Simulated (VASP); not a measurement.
Input of a VASP 6.6.1 run:

Contents of INCAR:

```
ALGO = Normal
DIPOL = 0.5 0.5 0.500
EDIFF = 1E-6
ENCUT = 410
GGA = PE
GGA_COMPAT = False
IDIPOL = 3
ISIF = 2
ISMEAR = 0
IVDW = 12
LASPH = True
LCHARG = False
LDIPOL = True
LREAL = False
LWAVE = False
NBANDS = 50
NELM = 120
NELMDL = -8
PREC = Accurate
SIGMA = 0.02
```

The input KPOINTS:

```
k-points
0
Gamma
  6 8 1
```

File POSCAR:

```
GeSe
1.0
    4.2358913047      0.0000000000      0.0000000000
    0.0000000000      3.9614200320      0.0000000000
    0.0000000000      0.0000000000     43.0104271059
Ge Se
4 4
Direct
    0.0706612183      0.2500000000      0.4614068945
    0.5759101827      0.7500000000      0.4039570627
    0.0706612183      0.2500000000      0.5960311676
    0.5656422166      0.7500000000      0.5386036972
    0.4909667341      0.7500000000      0.4631886307
    0.9875896191      0.2500000000      0.4017373241
    0.4824560386      0.7500000000      0.5982775773
    0.9858541200      0.2500000000      0.5367976459
```

Potentials or basis: VASP PAW PBE potentials, release 64 (Ge_d, Se).

Run with:

```console
$ cat potpaw_PBE.64/Ge_d/POTCAR potpaw_PBE.64/Se/POTCAR > POTCAR
$ mpirun -np 1 vasp_std > vasp.out
```

(1) Predict the band gap on the k mesh.

(2) Predict the dispersion energy per atom.

(3) Estimate the largest force.

Answers

(1) 1.30 eV (least direct gap 1.58 eV).

(2) -0.285 eV.

(3) 0.023 eV/Å.

Time and hardware: the PBE+D3(BJ) single point behind this (8 atoms in its input) needed 27 min of wall time on one MPI rank of AMD EPYC 7R13. The host was shared, so the time is rough.
